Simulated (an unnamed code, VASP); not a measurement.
**One calculation of AlCu, two programs**

```
CELL_PARAMETERS angstrom
2.99751 0.00000 0.00000
0.00000 2.99751 0.00000
0.00000 0.00000 2.99751
ATOMIC_POSITIONS crystal
Al 0.00000 0.00000 0.00000
Cu 0.47498 0.50000 0.50000
```

Change from the starting cell: all Cu atoms moved +0.075 Å, as atom 2 towards its neighbour atom 2 (Cu) at 2.998 Å.

Alike in both runs: task single point; functional r2SCAN; k mesh 16 × 16 × 16; occupations gaussian, width 0.15 eV; no spin polarisation.

```csv
,VASP,unnamed code
version,VASP 6.6.1,unnamed code
potentials or method,"VASP PAW PBE potentials, release 64 (Al, Cu)","scalar-relativistic, plane waves, PAW"
plane-wave cutoff (eV),520,500
valence electrons in the cell,14,22
```

|  | VASP | unnamed code | unnamed code less VASP |
| --- | --- | --- | --- |
| gap on the k mesh at the Fermi level (eV) | none | none | - |
| pressure (GPa) | -4.6 | -4.6 | -0.04 |
| traceless stress, the component that is largest in VASP (GPa) | -0.11 | -0.12 | -0.012 |
| rms of the force components (eV/Å) | 0.176 | 0.173 | -0.0031 |

VASP's potentials were made for PBE, not for r2SCAN. Atom by atom the forces differ by 0.003 eV/Å (rms over components). A gap of «none» marks a metal or a gap that the smearing closes. VASP's potentials hold 14 valence electrons a cell and the unnamed code's 22, so a difference there can come from the potentials and not from the codes.

Run times:

|  | VASP | unnamed code |
| --- | --- | --- |
| wall time | not given | 22 s |
| run on | 1 core | 1 thread |
| processor | Intel Xeon 8259CL | Intel Xeon at 2.7 GHz |
| launch command | `mpirun -np 1 vasp_std > vasp.out` | `dft run input.yaml --threads 1 --pin off --max-ram 2560MiB --backend cpu --events-out ev --progress --plain --runs-dir out` |

Each time is that of a single run on a host shared with other jobs, which can slow it. A time includes anything else that the run computed. The unnamed code was a development build.
